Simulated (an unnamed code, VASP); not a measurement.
Given: the input of a run of the unnamed code on Ti2C.

input.yaml

```yaml
crystal:
  lattice:
    - [1.540698181, 0.8895225095, 4.8137698526]
    - [-1.540698181, 0.8895225095, 4.8137698526]
    - [0.0, -1.7790450191, 4.8137698526]
  atoms:
    - { symbol: Ti, position: [0.750554, 0.746408, 0.767675] }
    - { symbol: Ti, position: [0.261017, 0.249111, 0.228005] }
    - { symbol: C, position: [0.50743, 0.502988, 0.495778] }
kpoints:
  mp_grid: { grid: [10, 10, 10] }
scf:
  occupations: { method: fermi_dirac, width: 0.05 }
hamiltonian:
  xc: pbesol
  pseudopotentials: { kind: all_electron, lapw: { basis_error: 0.001 } }
output:
  forces: true
  stress: true
  eigenvalues: true
  populations: true
```

Potentials or basis: all-electron LAPW, scalar-relativistic.

Run with:

```console
$ dft run input.yaml --threads 2 --pin off --max-ram 8192MiB --backend cpu --events-out ev --progress --plain --runs-dir out
```

Problem. Set up the same calculation for VASP 6.6.1. Potentials there: VASP PAW PBE potentials, release 64 (Ti_sv, C).

Solution. As run (the cutoff follows the program's own potentials):

File INCAR:

```
PREC = Accurate
ENCUT = 520
EDIFF = 1E-7
ISMEAR = -1
SIGMA = 0.05
LREAL = False
LASPH = True
NELM = 100
ALGO = Normal
ISIF = 2
LWAVE = False
LCHARG = False
GGA = PS
NBANDS = 21
```

Contents of KPOINTS:

```
Automatic mesh
0
Gamma
  10 10 10
```

Contents of POSCAR:

```
Ti2C
1.0
    1.5406981810      0.8895225095      4.8137698526
   -1.5406981810      0.8895225095      4.8137698526
    0.0000000000     -1.7790450191      4.8137698526
Ti C
2 1
Direct
    0.7505540000      0.7464080000      0.7676750000
    0.2610170000      0.2491110000      0.2280050000
    0.5074300000      0.5029880000      0.4957780000
```

Potentials or basis: VASP PAW PBE potentials, release 64 (Ti_sv, C).

Launch:

```bash
$ cat potpaw_PBE.64/Ti_sv/POTCAR potpaw_PBE.64/C/POTCAR > POTCAR
$ mpirun -np 1 vasp_std > vasp.out
```

Both were run:

|  | VASP | unnamed code | unnamed code less VASP |
| --- | --- | --- | --- |
| gap on the k mesh at the Fermi level (eV) | none | none | - |
| pressure (GPa) | -4.3 | -4.5 | -0.18 |
| traceless stress, the component that is largest in VASP (GPa) | -3.61 | -3.60 | +0.010 |
| rms of the force components (eV/Å) | 0.280 | 0.283 | +0.0029 |

VASP's potentials were made for PBE, not for PBEsol. Atom by atom the forces differ by 0.012 eV/Å (rms over components). A gap of «none» marks a metal or a gap that the smearing closes. The unnamed code ran all-electron here, and VASP with PAW potentials.

How long it took:

- unnamed code: 163 s of wall time on 2 threads of an Intel Xeon Platinum 8259CL (Skylake/Cascade Lake), started by `dft run input.yaml --threads 2 --pin off --max-ram 8192MiB --backend cpu --events-out ev --progress --plain --runs-dir out`.

Each time is that of a single run on a host shared with other jobs, which can slow it. A run may also have computed things that aren't shown. The unnamed code was a development build. These times show the scale of the cost.
